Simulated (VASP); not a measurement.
# WS2 (R3m) in VASP: notebook, part 2 of 2

VASP 6.6.1. Earlier steps stand in the parts before.

### Step 6. Relaxation of cell and atoms, PBE+D4

This run uses another cell than the first one, of 17.39 Å³/atom.

INCAR reads:

```
SYSTEM = WS2
ALGO = Normal
EDIFF = 1E-6
EDIFFG = -0.005
ENCUT = 600
GGA = PE
IBRION = 2
ISIF = 3
ISMEAR = -1
IVDW = 13
LASPH = .True.
LCHARG = .False.
LREAL = .False.
LWAVE = .False.
NELM = 80
NSW = 80
PREC = Accurate
SIGMA = 0.02
```

KPOINTS reads:

```
k-points
0
Gamma
  8 8 8
  0 0 0
```

POSCAR reads:

```
WS2
1.0
    1.5787673126      0.9115017329      6.0415736158
   -1.5787673126      0.9115017329      6.0415736158
    0.0000000000     -1.8230034658      6.0415736158
W S
1 2
Direct
   -0.0000231004     -0.0000231004     -0.0000231004
    0.4201088908      0.4201088908      0.4201088908
    0.2465808763      0.2465808763      0.2465808763
```

Potentials or basis: VASP PAW PBE potentials, release 64 (W_sv, S).

The run is started by

```console
$ cat potpaw_PBE.64/W_sv/POTCAR potpaw_PBE.64/S/POTCAR > POTCAR
$ mpirun -np 1 vasp_std > vasp.out
```

Run time: 12 min. Hardware: 1 thread of Intel Xeon 6975P-C (Granite Rapids), shared host; peak memory 0.4 GiB.

The run converged. Its results:

- Free energy: -24.9442 eV
- Relaxed volume: 17.48 Å³/atom
- Relaxed cell: a = 6.334 Å, b = 6.334 Å, c = 6.334 Å, α = 28.88°, β = 28.88°, γ = 28.88°
- Space group after relaxing (to 0.1 Å): R3m (No. 160)
- Energy gained by relaxing: 0.1 meV/atom
- Ionic steps: 20
- Pressure after relaxing: 0.0 GPa
- Largest force after relaxing: 0.005 eV/Å
- Band gap on the k mesh: 1.10 eV (least direct gap 2.23 eV)
- Dispersion energy per atom: -0.449 eV

Forces on the atoms (eV/Å):
```
W    0.000  0.000  0.002
S    0.000  0.000 -0.005
S    0.000  0.000  0.003
```

Step by step:
| step | energy change (eV) | largest force (eV/Å) | pressure (GPa) | volume (Å³) |
| --- | --- | --- | --- | --- |
| 1 | 0.0000 | 0.0070 | 0.25 | 52.16 |
| 2 | 0.0002 | 0.0745 | -0.45 | 52.37 |
| 3 | -0.0001 | 0.0210 | 0.02 | 52.23 |
| 4 | -0.0001 | 0.0222 | 0.03 | 52.24 |
| 5 | 0.0000 | 0.0483 | -0.22 | 52.30 |
| 6 | -0.0001 | 0.0246 | -0.04 | 52.24 |
| 7 | -0.0001 | 0.0230 | -0.02 | 52.24 |
| 8 | -0.0001 | 0.0193 | 0.00 | 52.27 |
| 9 | -0.0002 | 0.0109 | -0.07 | 52.37 |
| 10 | -0.0002 | 0.0074 | -0.07 | 52.41 |
| 11 | -0.0002 | 0.0072 | 0.02 | 52.40 |
| 12 | -0.0002 | 0.0134 | 0.07 | 52.39 |
| 13 | -0.0002 | 0.0103 | 0.00 | 52.43 |
| 14 | -0.0002 | 0.0055 | 0.03 | 52.41 |
| 15 | -0.0002 | 0.0057 | 0.03 | 52.41 |
| 16 | -0.0002 | 0.0076 | 0.06 | 52.40 |
| 17 | -0.0002 | 0.0059 | 0.04 | 52.41 |
| 18 | -0.0002 | 0.0057 | 0.03 | 52.41 |
| 19 | -0.0002 | 0.0053 | 0.00 | 52.43 |
| 20 | -0.0002 | 0.0045 | -0.01 | 52.43 |

Final structure:
```
W S
1.0
     1.57950    0.91193    6.06624
    -1.57950    0.91193    6.06624
     0.00000   -1.82385    6.06624
W S
1 2
Direct
  0.99997 0.99997 0.99997
  0.41979 0.41979 0.41979
  0.24690 0.24690 0.24690
```

Levels at points of the mesh, in eV from the valence-band top:
| k point | band 10 | band 11 | band 12 | band 13 | band 14 | band 15 | band 16 | band 17 |
| --- | --- | --- | --- | --- | --- | --- | --- | --- |
| (0.00, 0.00, 0.00) | -2.31 | -2.31 | -1.45 | -1.31 | 2.15 | 2.15 | 2.45 | 2.45 |
| (0.50, 0.00, 0.00) | -4.18 | -2.62 | -1.83 | -1.77 | 2.28 | 2.54 | 3.61 | 3.74 |
| (0.50, 0.50, 0.00) | -4.07 | -3.29 | -2.08 | -1.60 | 2.23 | 2.70 | 3.16 | 4.33 |
| (0.50, 0.50, 0.50) | -3.54 | -2.26 | -2.26 | 0.00 | 2.23 | 2.23 | 2.31 | 2.31 |

Caveat: spin-orbit coupling is left out, which moves the levels of the heavy elements. A k mesh can miss the band edges.

### Step 7. Single point, r2SCAN

This run uses another cell than the first one, of 18.11 Å³/atom.

POSCAR reads:

```
WS2
1.0
    1.5858866962      0.9156121110      6.2374692460
   -1.5858866962      0.9156121110      6.2374692460
    0.0000000000     -1.8312242219      6.2374692460
W S
1 2
Direct
   -0.0000115687     -0.0000115687     -0.0000115687
    0.4167981751      0.4167981751      0.4167981751
    0.2498800602      0.2498800602      0.2498800602
```

INCAR.step1 reads:

```
SYSTEM = WS2
  PREC = Accurate
  ENCUT = 520
  ISMEAR = 0
  SIGMA = 0.01
  LREAL = .False.
  LASPH = .True.
  NELM = 80
  NBANDS = 20
  GGA = PE
  ALGO = Normal
  EDIFF = 1E-4
  LWAVE = .True.
  LCHARG = .False.
```

INCAR.step2 reads:

```
SYSTEM = WS2
  PREC = Accurate
  ENCUT = 520
  EDIFF = 1E-6
  ISMEAR = 0
  SIGMA = 0.01
  LREAL = .False.
  LASPH = .True.
  NELM = 80
  ALGO = Normal
  ISIF = 2
  LWAVE = .False.
  LCHARG = .False.
  METAGGA = R2SCAN
  LMIXTAU = .True.
  NBANDS = 20
  ISTART = 1
```

KPOINTS reads:

```
Automatic mesh
0
Gamma
  10 10 10
  0 0 0
```

The run is started by

```console
$ cat potpaw_PBE.64/W_sv/POTCAR potpaw_PBE.64/S/POTCAR > POTCAR
$ cp INCAR.step1 INCAR
$ mpirun -np 1 vasp_std > vasp.out
$ cp INCAR.step2 INCAR
$ mpirun -np 1 vasp_std > vasp.out
```

Run time: 8.7 min. Hardware: 1 thread of Intel Xeon 6975P-C (Granite Rapids), shared host; peak memory 0.44 GiB.

Results (log left out):

```yaml
Free_energy: -70.0673 eV
Pressure: 1.4 GPa
Largest_force: 0.031 eV/Å
Band_gap_on_the_k_mesh: 1.25 eV (least direct gap 2.32 eV)
```

Forces in eV/Å, atoms in the order of the input:
```
W    0.000  0.000  0.000
S    0.000  0.000 -0.031
S    0.000  0.000  0.031
```

Stress tensor (GPa, compression positive):
```
1.52 0.00 0.00
0.00 1.52 0.00
0.00 0.00 1.24
```

Levels at points of the mesh, in eV from the valence-band top:
```
           k point  band 11  band 12  band 13  band 14  band 15  band 16
(0.00, 0.00, 0.00)    -2.45    -1.73    -1.17     2.37     2.37     2.63
(0.50, 0.00, 0.00)    -2.72    -2.01    -1.76     2.39     2.73     3.92
(0.50, 0.50, 0.00)    -3.27    -2.18    -1.61     2.35     2.87     3.50
(0.50, 0.50, 0.50)    -2.42    -2.42     0.00     2.45     2.45     2.51
```

Caveat: the PAW data sets were made with another functional, which shifts forces and pressure a little; spin-orbit coupling is left out, which moves the levels of the heavy elements.

### Step 8. The runs side by side

| task | level | potentials or basis | cell | k mesh | cutoff (eV) | smearing | gap on the mesh (eV) | pressure (GPa) | largest force (eV/Å) |
| --- | --- | --- | --- | --- | --- | --- | --- | --- | --- |
| single point | PBE+D4 | VASP PAW PBE potentials, release 64 (W_sv, S) | a = 6.339 Å, angles 28.9°, 3 atoms, atomic positions A | 8 × 8 × 8 | 520 | fermi-dirac 0.02 eV | 1.11 | 0.0 | 0.01 |
| single point | r2SCAN+rVV10 | VASP PAW PBE potentials, release 64 (W_sv, S) | a = 6.501 Å, angles 28.2°, 3 atoms, atomic positions B | 8 × 8 × 8 | 520 | fermi-dirac 0.02 eV | 1.33 | 0.4 | 0.04 |
| single point | PBE | VASP PAW PBE potentials, release 64 (W_sv, S) | a = 6.501 Å, angles 28.2°, 3 atoms, atomic positions B | 10 × 10 × 10 | 520 | fermi-dirac 0.02 eV | 1.14 | 3.2 | 0.20 |
| single point | LDA | VASP PAW LDA potentials, release 64 (W_sv, S) | a = 6.501 Å, angles 28.2°, 3 atoms, atomic positions B | 10 × 10 × 10 | 520 | gaussian 0.01 eV | 1.06 | -4.4 | 0.25 |
| relaxation of cell and atoms | PBE+D4 | VASP PAW PBE potentials, release 64 (W_sv, S) | relaxed from a = 6.311 Å, angles 29.0°, 3 atoms, atomic positions C | 8 × 8 × 8 | 600 | fermi-dirac 0.02 eV | 1.10 | 0.0 | - |
| single point | r2SCAN | VASP PAW PBE potentials, release 64 (W_sv, S) | a = 6.501 Å, angles 28.2°, 3 atoms, atomic positions B | 10 × 10 × 10 | 520 | gaussian 0.01 eV | 1.25 | 1.4 | 0.03 |

Alike in all rows: no spin polarisation.

Caveats: spin-orbit coupling is left out, which moves the levels of the heavy elements; the PAW data sets were made with another functional, which shifts forces and pressure a little (at least some runs); the cell stands under pressure (at least some runs); the cell stands under tension (at least some runs).

Total energies depend on the potentials used, so only differences within one code and one set of settings carry meaning.
